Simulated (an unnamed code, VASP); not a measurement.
Two plane-wave programs on SiO2

```
Si O
1.0
    -2.51041    4.34816    5.50927
     5.02082    0.00000    5.50927
     5.02082    8.69631    0.00000
Si O
12 24
Direct
  0.40490 0.92843 0.03579
  0.90490 0.42843 0.28579
  0.00000 0.00000 0.26176
  0.50000 0.50000 0.01176
  0.09510 0.57157 0.45245
  0.59510 0.07157 0.20245
  0.40490 0.92843 0.53579
  0.90490 0.42843 0.78579
  0.00000 0.00000 0.76176
  0.50000 0.50000 0.51176
  0.09510 0.57157 0.95245
  0.59510 0.07157 0.70245
  0.06220 0.47665 0.34097
  0.56220 0.97665 0.09097
  0.06402 0.80816 0.38870
  0.56402 0.30816 0.13870
  0.18205 0.02347 0.11620
  0.68205 0.52347 0.36620
  0.31795 0.47653 0.46896
  0.81795 0.97653 0.21896
  0.43598 0.69184 0.07479
  0.93598 0.19184 0.32479
  0.43780 0.02335 0.36039
  0.93780 0.52335 0.11039
  0.06220 0.47665 0.84097
  0.56220 0.97665 0.59097
  0.06402 0.80816 0.88870
  0.56402 0.30816 0.63870
  0.18205 0.02347 0.61620
  0.68205 0.52347 0.86620
  0.31795 0.47653 0.96896
  0.81795 0.97653 0.71896
  0.43598 0.69184 0.57479
  0.93598 0.19184 0.82479
  0.43780 0.02335 0.86039
  0.93780 0.52335 0.61039
```

Alike in both runs: task single point; functional PBE; k mesh 1 × 1 × 1; no spin polarisation.

|  | VASP | unnamed code |
| --- | --- | --- |
| version | VASP 6.6.1 | unnamed code |
| potentials or method | VASP PAW PBE potentials, release 64 (Si, O), cutoff 600 eV | plane-wave PAW DFT |
| occupations | gaussian, width 0.01 eV | fixed |
| valence electrons in the cell | 192 | 192 |

VASP gave:

| Quantity | Value |
| --- | --- |
| rms of the force components (eV/Å) | 0.035 |

Which values does the unnamed code return?

rms of the force components (eV/Å): 0.032.

The k mesh is coarse, so the values compare programs but aren't converged.

Run times:

|  | VASP | unnamed code |
| --- | --- | --- |
| wall time | not given | 0.65 s |
| run on | 1 core | 8 threads |
| processor | Intel Xeon 8259CL | Intel Xeon Platinum 8488C (Sapphire Rapids) |
| launch command | `mpirun -np 1 vasp_gam > vasp.out` | `dft run input.yaml --threads 8 --pin off --max-ram 18841MiB --backend cpu --events-out ev --progress --plain --runs-dir out` |

Each run was timed once on a host shared with other jobs, which can slow it. A time includes anything else that the run computed. The unnamed code was a development build. These times show the scale of the cost.
